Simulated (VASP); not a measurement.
A run of VASP 6.6.1 is set up as follows.

The input POSCAR:

```
Cu
1.0
    0.0000000000      1.8346125000      1.7532750000
    1.8346125000      0.0000000000      1.7532750000
    1.8346125000      1.8346125000      0.0000000000
Cu
1
Direct
    0.0000000000      0.0000000000      0.0000000000
```

The input INCAR.step1:

```
SYSTEM = Cu
PREC = Accurate
ENCUT = 520
ISMEAR = 0
SIGMA = 0.15
LREAL = .FALSE.
LASPH = .TRUE.
NELM = 80
NBANDS = 12
GGA = PE
ALGO = Normal
EDIFF = 1E-4
LWAVE = .TRUE.
LCHARG = .FALSE.
```

File INCAR.step2:

```
SYSTEM = Cu
PREC = Accurate
ENCUT = 520
EDIFF = 1E-7
ISMEAR = 0
SIGMA = 0.15
LREAL = .FALSE.
LASPH = .TRUE.
NELM = 80
ALGO = Normal
ISIF = 2
LWAVE = .FALSE.
LCHARG = .TRUE.
METAGGA = R2SCAN
LMIXTAU = .TRUE.
LELF = .TRUE.
LVHAR = .TRUE.
NBANDS = 12
ISTART = 1
```

The input KPOINTS:

```
regular mesh
0
G
  22 22 22
  0 0 0
```

Potentials or basis: VASP PAW PBE potentials, release 64 (Cu).

Command:

```console
$ cat potpaw_PBE.64/Cu/POTCAR > POTCAR
$ cp INCAR.step1 INCAR
$ mpirun -np 1 vasp_std > vasp.out
$ cp INCAR.step2 INCAR
$ mpirun -np 1 vasp_std > vasp.out
```

Question: What does it give for the band gap on the k mesh?

Answer: Zero (an odd number of electrons rules out a gap without spin polarisation).

Question: What does it give for the pressure?

Answer: -4.1 GPa.

Stress tensor (GPa, compression positive):
```
-4.80  0.00  0.00
 0.00 -4.80  0.00
 0.00  0.00 -2.61
```

Caveat: the cell differs from its parent crystal (strain +0.015 along x and y, -0.030 along z); the cell stands under tension; the PAW data sets were made with another functional, which shifts forces and pressure a little.

Timing: the r2SCAN single point behind this took 4.7 min of wall time on one MPI rank of Intel Xeon Platinum 8488C (Sapphire Rapids). The host was shared with other jobs.
